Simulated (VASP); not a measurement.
Crystal: FeSi (zincblende type).

```xyz
2
Lattice="0.0000 2.6974 2.6974 2.6974 0.0000 2.6974 2.6974 2.6974 0.0000" Properties=species:S:1:pos:R:3 pbc="T T T"
Fe    0.0000    0.0000    0.0000
Si    1.3487    1.3487    1.3487
```

* Program: VASP 6.6.1
* Task: relaxation of cell and atoms
* Functional: r2SCAN
* Potentials or basis: VASP PAW PBE potentials, release 64 (Fe, Si)
* Cutoff: 600 eV
* k mesh: 12 × 12 × 12
* Occupations: fermi-dirac, width 0.05 eV
* Spin: collinear spin, ferromagnetic start
* Starting moments: [2.5, 0.0] μB

At the start: pressure -2.3 GPa; volume 19.63 Å³/atom.

Task: How do energy, volume and symmetry change on relaxing?

Result: Over 3 steps the energy falls by 5.6 meV/atom and the volume is 18.88 Å³/atom (-3.8 %); space group F-43m (No. 216, to 0.1 Å) before and after; moment 2.26 μB per cell.

Step by step:
| step | energy change (eV) | largest force (eV/Å) | pressure (GPa) | volume (Å³) |
| --- | --- | --- | --- | --- |
| 1 | 0.0000 | 0.0000 | -2.27 | 39.25 |
| 2 | -0.0112 | 0.0000 | 0.14 | 37.69 |
| 3 | -0.0112 | 0.0000 | -0.01 | 37.77 |

Final structure:
```
Fe Si
1.0
     0.00000    2.66289    2.66289
     2.66289    0.00000    2.66289
     2.66289    2.66289    0.00000
Fe Si
1 1
Direct
  0.00000 0.00000 0.00000
  0.25000 0.25000 0.25000
```

Caveat: the PAW data sets were made with another functional, which shifts forces and pressure a little.

The r2SCAN cell relaxation behind this (2 atoms in its input) took 8.2 min on one MPI rank of Intel Xeon Platinum 8488C (Sapphire Rapids). Command: `mpirun -np 1 vasp_std > vasp.out`. The host was shared with other jobs.
